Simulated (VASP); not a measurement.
## Cr: relaxation of cell and atoms with PBE

Cr:

```
CELL_PARAMETERS angstrom
-1.42252 1.42252 1.42252
1.42252 -1.42252 1.42252
1.42252 1.42252 -1.42252
ATOMIC_POSITIONS crystal
Cr 0.00000 0.00000 0.00000
```

| Item | Value |
| --- | --- |
| Program | VASP 6.6.1 |
| Task | relaxation of cell and atoms |
| Functional | PBE |
| Potentials or basis | VASP PAW PBE potentials, release 64 (Cr_pv) |
| Cutoff | 600 eV |
| k mesh | 28 × 28 × 28 |
| Occupations | gaussian, width 0.1 eV |
| Spin | no spin polarisation |
| Dipole correction | no |
| Further INCAR settings | ALGO = Fast; EDIFF = 1e-07; IBRION = 2; EDIFFG = -0.01; NSW = 100; ISIF = 3 |

```
Relaxed volume                         : 11.53 Å³/atom
Relaxed cell                           : a = 2.465 Å, b = 2.465 Å, c = 2.465 Å, α = 109.47°, β = 109.47°, γ = 109.47°
Space group after relaxing (to 0.05 Å) : Im-3m (No. 229)
Energy gained by relaxing              : 0.0 meV/atom
Ionic steps                            : 3
Pressure after relaxing                : 0.0 GPa
Band gap on the k mesh                 : zero (band 6 reaches 13.45 eV, above the bottom of band 7 at 10.09 eV)
```

Final structure:
```yaml
crystal:
  lattice:
    - [-1.42299, 1.42299, 1.42299]
    - [1.42299, -1.42299, 1.42299]
    - [1.42299, 1.42299, -1.42299]
  atoms:
    - { symbol: Cr, position: [0.00000, 0.00000, 0.00000] }
```

Levels at points of the mesh, in eV from the Fermi level:
```
           k point  band 3  band 4  band 5  band 6  band 7  band 8  band 9  band 10
(0.00, 0.00, 0.00)  -42.75   -7.89   -0.94   -0.94   -0.94    1.12    1.12     7.08
(0.50, 0.00, 0.00)  -42.76   -4.47   -2.49    1.09    1.11    1.46    2.81     7.07
(0.50, 0.50, 0.50)  -43.39   -4.35   -4.35    2.42    2.42    2.42    7.07    10.60
```

Run time: 2.5 min on 1 thread of Intel(R) Xeon(R) Platinum 8259CL CPU @ 2.50GHz (Skylake/Cascade Lake), on a shared host, peak memory 0.21 GiB.

Caveat: the run has no spin polarisation. Spin polarisation is off, so any magnetic state and its effect on volume and gap are missing.
